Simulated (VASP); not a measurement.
# Mg5Te3 (P4/mmm) in VASP: further runs

The runs below take Mg5Te3 through single point, with PBE.

All numbers are computed with VASP 6.6.1; they aren't measurements. Logs are shortened: lines on timing, memory, paths and dates and some standing lists are left out, and cuts for length are marked.

## (1) The cell of the first run

Symmetry: P4/mmm, No. 123, tetragonal system. Conventional cell: a = 3.868 Å, b = 3.868 Å, c = 13.613 Å, α = 90.00°, β = 90.00°, γ = 90.00°. Mg (site symmetry 4mm) has 5 Te at 3.08 to 3.44 Å and 9 Mg at 3.27 to 3.87 Å within 4.1 Å. Within 4.4 Å of Mg (site symmetry 4/mmm) lie 8 Te at 3.35 Å and 6 Mg at 3.37 to 3.87 Å. Mg (site symmetry 4mm) has 5 Te at 3.19 to 3.22 Å and 9 Mg at 3.27 to 3.87 Å within 4.2 Å. Te (site symmetry 4mm) has 9 Mg at 3.08 to 3.35 Å and 5 Te at 3.87 to 3.88 Å within 4.1 Å. Within 4.2 Å of Te (site symmetry 4/mmm) lie 10 Mg at 3.19 to 3.44 Å and 4 Te at 3.87 Å.

The cell was generated, and may not be a known phase.

## (2) Single point, PBE

Input file INCAR:

```
ALGO = Normal ; EDIFF = 1E-6
ENCUT = 600 ; GGA = PE
GGA_COMPAT = False ; ISIF = 2
ISMEAR = 0 ; LASPH = True
LCHARG = True ; LELF = True
LREAL = False ; LVHAR = True
LWAVE = False ; NBANDS = 24
NELM = 120 ; PREC = Accurate
SIGMA = 0.1
```

Input file KPOINTS:

```
k-points
0
Gamma
  4 4 2
```

Input file POSCAR:

```
Mg5Te3
1.0
    3.8677278157      0.0000000000      0.0000000000
    0.0000000000      3.8677278157      0.0000000000
    0.0000000000      0.0000000000     13.6131352812
Mg Te
5 3
Direct
    0.0000000000      0.0000000000      0.2473876774
    0.0000000000      0.0000000000      0.7526123226
    0.0000000000      0.0000000000      0.0000000000
    0.5000000000      0.5000000000      0.3792187503
    0.5000000000      0.5000000000      0.6207812497
    0.5000000000      0.5000000000      0.1426598487
    0.5000000000      0.5000000000      0.8573401513
    0.0000000000      0.0000000000      0.5000000000
```

Potentials or basis: VASP PAW PBE potentials, release 64 (Mg, Te).

Started as:

```sh
> cat potpaw_PBE.64/Mg/POTCAR potpaw_PBE.64/Te/POTCAR > POTCAR
> mpirun -np 1 vasp_std > vasp.out
```

OUTCAR:

```text
EDIFF = 1E-6
   ENCUT = 600
   GGA = PE
   ISIF = 2
   ISMEAR = 0
   LASPH = True
   LREAL = False
   NELM = 120
   PREC = Accurate

 ion  position               nearest neighbor table
   1  0.000  0.000  0.247-   6 3.08   6 3.08   6 3.08   6 3.08   4 3.27   4 3.27   4 3.27   4 3.27
                             3 3.37   8 3.44
   2  0.000  0.000  0.753-   7 3.08   7 3.08   7 3.08   7 3.08   5 3.27   5 3.27   5 3.27   5 3.27
                             3 3.37   8 3.44
   3  0.000  0.000  0.000-   6 3.35   7 3.35   6 3.35   7 3.35   6 3.35   7 3.35   6 3.35   7 3.35
                             1 3.37   2 3.37
   4  0.500  0.500  0.379-   8 3.19   8 3.19   8 3.19   8 3.19   6 3.22   1 3.27   1 3.27   1 3.27
                             1 3.27   5 3.29
   5  0.500  0.500  0.621-   8 3.19   8 3.19   8 3.19   8 3.19   7 3.22   2 3.27   2 3.27   2 3.27
                             2 3.27   4 3.29
   6  0.500  0.500  0.143-   1 3.08   1 3.08   1 3.08   1 3.08   4 3.22   3 3.35   3 3.35   3 3.35
                             3 3.35
   7  0.500  0.500  0.857-   2 3.08   2 3.08   2 3.08   2 3.08   5 3.22   3 3.35   3 3.35   3 3.35
                             3 3.35
   8  0.000  0.000  0.500-   4 3.19   5 3.19   4 3.19   5 3.19   4 3.19   5 3.19   4 3.19   5 3.19
                             1 3.44   2 3.44

  LATTYP: Found a simple tetragonal cell.
 ALAT       =     3.8677278157
 C/A-ratio  =     3.5196725131

  Lattice vectors:

 A1 = (   3.8677278157,   0.0000000000,   0.0000000000)
 A2 = (   0.0000000000,   3.8677278157,   0.0000000000)
 A3 = (   0.0000000000,   0.0000000000,  13.6131352812)

Analysis of symmetry for initial positions (statically):
=====================================================================
 Subroutine PRICEL returns:
 Original cell was already a primitive cell.

 Routine SETGRP: Setting up the symmetry group for a
 simple tetragonal supercell.

 Subroutine GETGRP returns: Found 16 space group operations
 (whereof 16 operations were pure point group operations)
 out of a pool of 16 trial point group operations.

The static configuration has the point symmetry D_4h.

Analysis of symmetry for dynamics (positions and initial velocities):
=====================================================================
 Subroutine PRICEL returns:
 Original cell was already a primitive cell.

 Routine SETGRP: Setting up the symmetry group for a
 simple tetragonal supercell.

 Subroutine GETGRP returns: Found 16 space group operations
 (whereof 16 operations were pure point group operations)
 out of a pool of 16 trial point group operations.

The dynamic configuration has the point symmetry D_4h.

 Subroutine INISYM returns: Found 16 space group operations
 (whereof 16 operations are pure point group operations),
 and found     1 'primitive' translations

----------------------------------------------------------------------------------------

                                     Primitive cell

  volume of cell :     203.6432

  direct lattice vectors                    reciprocal lattice vectors
     3.867727816  0.000000000  0.000000000     0.258549735  0.000000000  0.000000000
     0.000000000  3.867727816  0.000000000     0.000000000  0.258549735  0.000000000
     0.000000000  0.000000000 13.613135281     0.000000000  0.000000000  0.073458463

  length of vectors
     3.867727816  3.867727816 13.613135281     0.258549735  0.258549735  0.073458463

  position of ions in fractional coordinates (direct lattice)
     0.000000000  0.000000000  0.247387677
     0.000000000  0.000000000  0.752612323
     0.000000000  0.000000000  0.000000000
     0.500000000  0.500000000  0.379218750
     0.500000000  0.500000000  0.620781250
     0.500000000  0.500000000  0.142659849
     0.500000000  0.500000000  0.857340151
     0.000000000  0.000000000  0.500000000

  ion indices of the primitive-cell ions
   primitive index   ion index
                 1           1
                 2           2
                 3           3
                 4           4
                 5           5
                 6           6
                 7           7
                 8           8

----------------------------------------------------------------------------------------

 KPOINTS: k-points

Automatic generation of k-mesh.
 Grid dimensions read from file:
 generate k-points for:    4    4    2

 Generating k-lattice:

  Cartesian coordinates                     Fractional coordinates (reciprocal lattice)
     0.064637434  0.000000000  0.000000000     0.250000000  0.000000000  0.000000000
     0.000000000  0.064637434  0.000000000     0.000000000  0.250000000  0.000000000
     0.000000000  0.000000000  0.036729232     0.000000000  0.000000000  0.500000000

  Length of vectors
     0.064637434  0.064637434  0.036729232

  Shift w.r.t. Gamma in fractional coordinates (k-lattice)
     0.000000000  0.000000000  0.000000000

 Subroutine IBZKPT returns following result:
 ===========================================

 Found     12 irreducible k-points:

 Following reciprocal coordinates:
            Coordinates               Weight
  0.000000  0.000000  0.000000      1.000000
  0.250000  0.000000  0.000000      4.000000
  0.500000  0.000000  0.000000      2.000000
  0.250000  0.250000  0.000000      4.000000
  0.500000  0.250000  0.000000      4.000000
  0.500000  0.500000  0.000000      1.000000
  0.000000  0.000000  0.500000      1.000000
  0.250000  0.000000  0.500000      4.000000
  0.500000  0.000000  0.500000      2.000000
  0.250000  0.250000  0.500000      4.000000
  0.500000  0.250000  0.500000      4.000000
  0.500000  0.500000  0.500000      1.000000
   k-points           NKPTS =     12   k-points in BZ     NKDIM =     12   number of bands    NBANDS=     24
   number of dos      NEDOS =    301   number of ions     NIONS =      8
   total plane-waves  NPLWV = 114688
   dimension x,y,z NGX =    32 NGY =   32 NGZ =  112
   dimension x,y,z NGXF=    64 NGYF=   64 NGZF=  224
   ions per type =               5   3
   NGX,Y,Z   is equivalent  to a cutoff of  13.75, 13.75, 13.68 a.u.
   NGXF,Y,Z  is equivalent  to a cutoff of  27.51, 27.51, 27.36 a.u.
 SYSTEM =  unknown system
   PREC   = accura    normal or accurate (medium, high low for compatibility)
   ISTART =      0    job   : 0-new  1-cont  2-samecut
   ICHARG =      2    charge: 1-file 2-atom 10-const
   ISPIN  =      1    spin polarized calculation?
   LNONCOLLINEAR =      F non collinear calculations
   LSORBIT =      F    spin-orbit coupling
   LASPH  =      T    aspherical Exc in radial PAW
   ENCUT  =  600.0 eV  44.10 Ry    6.64 a.u.   7.72  7.72 27.19*2*pi/ulx,y,z
   NELM   =    120;   NELMIN=  2; NELMDL= -5     # of ELM steps
   EDIFF  = 0.1E-05   stopping-criterion for ELM
   LREAL  =      F    real-space projection
   EDIFFG = 0.1E-04   stopping-criterion for IOM
   NSW    =      0    number of steps for IOM
   IBRION =     -1    ionic relax: 0-MD 1-quasi-New 2-CG
   NFREE  =      0    steps in history (QN), initial steepest desc. (CG)
   ISIF   =      2    stress and relaxation
   ISYM   =      2    0-nonsym 1-usesym 2-fastsym
   POTIM  = 0.5000    time-step for ionic-motion
   TEBEG  =    0.0;   TEEND  =   0.0 temperature during run
   PSTRESS=    0.0 pullay stress
   NELECT =      28.0000    total number of electrons
   NUPDOWN=      -1.0000    fix difference up-down
   EMIN   =  10.00;   EMAX   =-10.00  energy-range for DOS
   EFERMI =   0.00;   METHOD = LEGACY
   ISMEAR =     0;   SIGMA  =   0.10  broadening in eV -4-tet -1-fermi 0-gaus
   EFERMI_NEDOS =   21; number of points for ismear=-14 and -15
   IALGO  =     38    algorithm
   IMIX   =      4    mixing-type and parameters
     AMIX     =   0.40;   BMIX     =  1.00
     AMIX_MAG =   1.60;   BMIX_MAG =  1.00
  volume/ion in A,a.u.               =      25.46       171.78
  Fermi-wavevector in a.u.,A,eV,Ry     =   0.844963  1.596748  9.714041  0.713962
  Thomas-Fermi vector in A             =   1.960075
   LORBIT       =      0    0 simple, 1 ext, 2 COOP (PROOUT), +10 PAW based schemes
   GGA     = PE    functional components
   LHFCALC =     F    Hartree Fock is set to
   AEXX    =    0.0000 exact exchange contribution
   IVDW    =     0    specifies the selected vdW correction
   LEPSILON=     F    determine dielectric tensor
   LRPA    =     F    only Hartree local field effects (RPA)
 non-spin polarized calculation
 Gauss-broadening in eV      SIGMA  =   0.10
  energy-cutoff  :      600.00
  volume of cell :      203.64
 maximum number of plane-waves:      6812
 NGX is ok and might be reduce to    32

 number of electron      28.0000003 magnetization

 Free energy of the ion-electron system (eV)
  ---------------------------------------------------
  ext. energy  EPLUGINS =         0.00000000
  ---------------------------------------------------
  free energy    TOTEN  =       -18.89600294 eV

  energy without entropy =      -18.87781239  energy(sigma->0) =      -18.88690766

 E-fermi :   5.1520     XC(G=0):  -9.0290

 val. band max:        5.0744231545   @ k =   0.2500   0.2500   0.5000
 cond. band min:       5.1950934549   @ k =   0.2500   0.2500   0.5000
 fundamental gap:      0.1206703003
 Fermi energy:         5.1520300926

 k-point     1 :       0.0000    0.0000    0.0000
  band No.  band energies     occupation
      1      -7.1868      2.00000
      2      -7.0259      2.00000
      3      -6.7912      2.00000
      4      -0.8326      2.00000
      5      -0.7054      2.00000
      6       1.8641      2.00000
[... 16 lines left out ...]
     23       9.0951      0.00000
     24       9.4525      0.00000

 k-point     2 :       0.2500    0.0000    0.0000
  band No.  band energies     occupation
      1      -6.8244      2.00000
      2      -6.6938      2.00000
      3      -6.4550      2.00000
      4      -0.3285      2.00000
      5      -0.2469      2.00000
      6       0.6534      2.00000
[... 16 lines left out ...]
     23       9.8868      0.00000
     24      10.0658      0.00000
[... 241 lines left out ...]
     23       9.1876      0.00000
     24       9.2859      0.00000

 k-point    12 :       0.5000    0.5000    0.5000
  band No.  band energies     occupation
      1      -5.6405      2.00000
      2      -5.6337      2.00000
      3      -5.3660      2.00000
      4       0.5326      2.00000
      5       0.5326      2.00000
      6       0.5659      2.00000
[... 16 lines left out ...]
     23       7.0897      0.00000
     24       7.0897      0.00000

------------------------ aborting loop because EDIFF is reached ----------------------------------------

  FORCE on cell =-STRESS in cart. coord.  units (eV):
  Direction    XX          YY          ZZ          XY          YZ          ZX
  --------------------------------------------------------------------------------------
  -------------------------------------------------------------------------------------
  Total       -0.1069945     -0.1069945     -0.3481803      0.0000000     -0.0000000     -0.0000000
  in kB       -0.8417870     -0.8417870     -2.7393326      0.0000000     -0.0000000     -0.0000000
  external PRESSURE =      -1.4743022 kB  Pullay stress =       0.0000000 kB

 VOLUME and BASIS-vectors are now :
 -----------------------------------------------------------------------------
  energy-cutoff  :      600.00
  volume of cell :      203.64
      direct lattice vectors                 reciprocal lattice vectors
     3.867727816  0.000000000  0.000000000     0.258549735  0.000000000  0.000000000
     0.000000000  3.867727816  0.000000000     0.000000000  0.258549735  0.000000000
     0.000000000  0.000000000 13.613135281     0.000000000  0.000000000  0.073458463

 POSITION                                       TOTAL-FORCE (eV/Angst)
 -----------------------------------------------------------------------------------
      0.00000      0.00000      3.36772        -0.000000      0.000000     -0.026355
      0.00000      0.00000     10.24541        -0.000000      0.000000      0.026355
      0.00000      0.00000      0.00000        -0.000000      0.000000      0.000000
      1.93386      1.93386      5.16236        -0.000000     -0.000000     -0.000770
      1.93386      1.93386      8.45078        -0.000000     -0.000000      0.000770
      1.93386      1.93386      1.94205         0.000000     -0.000000      0.036407
      1.93386      1.93386     11.67109        -0.000000      0.000000     -0.036407
      0.00000      0.00000      6.80657        -0.000000      0.000000      0.000000
 -----------------------------------------------------------------------------------
    total drift:                                0.000000     -0.000000     -0.000000

  FREE ENERGIE OF THE ION-ELECTRON SYSTEM (eV)
  ---------------------------------------------------
  free  energy   TOTEN  =       -18.8960029420 eV

  energy  without entropy=      -18.8778123863  energy(sigma->0) =      -18.88690766
```

It used 72 s of CPU time on 1 thread of Intel(R) Xeon(R) Processor (Emerald Rapids) (shared host).

What came out:

- Free energy: -18.8960 eV
- Pressure: -0.1 GPa
- Largest force: 0.036 eV/Å
- Band gap on the k mesh: zero (bands 14 and 15 overlap by 1.80 eV)

Forces on the atoms (eV/Å):
```
Mg   0.000  0.000 -0.026
Mg   0.000  0.000  0.026
Mg   0.000  0.000  0.000
Mg   0.000  0.000 -0.001
Mg   0.000  0.000  0.001
Te   0.000  0.000  0.036
Te   0.000  0.000 -0.036
Te   0.000  0.000  0.000
```

Stress tensor (GPa, compression positive):
```
-0.08  0.00  0.00
 0.00 -0.08  0.00
 0.00  0.00 -0.27
```

Levels at points of the mesh, in eV from the Fermi level:
```tsv
k point	band 10	band 11	band 12	band 13	band 14	band 15	band 16	band 17	band 18	band 19
(0.00, 0.00, 0.00)	-1.46	-1.46	-1.26	-1.26	0.08	0.66	0.98	1.76	2.67	3.19
(0.50, 0.00, 0.00)	-2.00	-0.75	-0.71	-0.47	-0.46	0.22	0.52	0.88	3.44	3.81
(0.50, 0.50, 0.00)	-3.35	-3.06	-2.09	-1.91	-1.49	-0.83	-0.10	-0.10	0.26	0.26
(0.00, 0.00, 0.50)	-1.57	-1.22	-1.22	-0.95	-0.87	0.56	1.06	1.41	2.82	2.91
(0.50, 0.00, 0.50)	-1.37	-1.17	-1.04	-0.75	-0.71	-0.46	1.41	2.35	2.71	3.52
(0.50, 0.50, 0.50)	-3.30	-3.07	-2.35	-1.75	-1.15	-1.13	-0.48	-0.48	1.14	1.14
```

Caveat: the k points lie up to 0.41 Å⁻¹ apart, too coarse for converged energies and pressures of a metal; spin-orbit coupling is left out, which moves the levels of the heavy elements.

## (3) Single point, PBE

This run uses another cell than the first one, of 34.65 Å³/atom.

Input file INCAR:

```
SYSTEM = Mg5Te3
  ALGO = Normal
  EDIFF = 1E-6
  ENCUT = 600
  GGA = PE
  GGA_COMPAT = .FALSE.
  ISIF = 2
  ISMEAR = 0
  LASPH = .TRUE.
  LCHARG = .FALSE.
  LREAL = .FALSE.
  LWAVE = .FALSE.
  NBANDS = 24
  NELM = 120
  PREC = Accurate
  SIGMA = 0.2
```

Input file KPOINTS:

```
k-points
0
G
  3 3 3
  0 0 0
```

Input file POSCAR:

```
Mg5Te3
1.0
    5.7836925971      0.0000000000      0.0000000000
    0.0000000000      5.7836925971      0.0000000000
    0.0000000000      0.0000000000      8.2862492063
Mg Te
5 3
Direct
    0.5000000000      0.5000000000      0.5000000000
    0.0000000000      0.0000000000      0.6611541183
    0.0000000000      0.0000000000      0.3388458817
    0.0000000000      0.5000000000      0.0000000000
    0.5000000000      0.0000000000      0.0000000000
    0.0000000000      0.0000000000      0.0000000000
    0.0000000000      0.5000000000      0.5000000000
    0.5000000000      0.0000000000      0.5000000000
```

Potentials or basis: VASP PAW PBE potentials, release 64 (Mg, Te).

Started as:

```sh
> cat potpaw_PBE.64/Mg/POTCAR potpaw_PBE.64/Te/POTCAR > POTCAR
> mpirun -np 1 vasp_std > vasp.out
```

It took 72 s on 1 thread of Intel Xeon 8481C, shared host; peak memory 0.41 GiB.

It converged, with:

```
Free energy            : -17.6411 eV
Pressure               : 0.1 GPa
Band gap on the k mesh : zero (bands 14 and 15 overlap by 1.28 eV)
```

Stress tensor (GPa, compression positive):
```
-0.05  0.00  0.00
 0.00 -0.05  0.00
 0.00  0.00  0.33
```

Levels at points of the mesh, in eV from the Fermi level:
| k point | band 10 | band 11 | band 12 | band 13 | band 14 | band 15 | band 16 | band 17 | band 18 | band 19 |
| --- | --- | --- | --- | --- | --- | --- | --- | --- | --- | --- |
| (0.00, 0.00, 0.00) | -2.30 | -2.21 | -2.11 | -2.01 | -2.01 | -1.01 | -0.08 | 1.22 | 1.22 | 1.78 |

Caveat: the k points lie up to 0.36 Å⁻¹ apart, too coarse for converged energies and pressures of a metal; spin-orbit coupling is left out, which moves the levels of the heavy elements.

(Continued in part 2 of 2.)

The gap in the log of VASP goes by the Fermi energy; the results here count the filled bands.